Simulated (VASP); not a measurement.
Sb, 2 atoms in the cell. The cell holds a slab with vacuum, 2 atoms: a = 4.069 Å, b = 4.069 Å, c = 28.000 Å, α = 90.00°, β = 90.00°, γ = 120.00°. 

```yaml
Program: VASP 6.6.1
Task: single point
Functional: PBE
Dispersion: D3(BJ)
Potentials_or_basis: VASP PAW PBE potentials, release 64 (Sb)
Cutoff: 400 eV
k_mesh: 9 × 9 × 1
Occupations: tetrahedron
Spin: no spin polarisation
Dipole_correction: yes
Further_INCAR_settings: ALGO = Normal; EDIFF = 1e-06; NBANDS = 12; NELMDL = -8
```

Potentials or basis: VASP PAW PBE potentials, release 64 (Sb).

Run with:

```bash
$ cat potpaw_PBE.64/Sb/POTCAR > POTCAR
$ mpirun -np 1 vasp_std > vasp.out
```

Hardware: 1 thread of Intel Xeon 8481C, on a shared host.

**Question.** Estimate the wall time of this run.

**Answer.** Wall time 2.1 min on 1 thread of Intel Xeon 8481C (shared host), peak memory 0.38 GiB. Counts: scf iterations 22, k points 12.
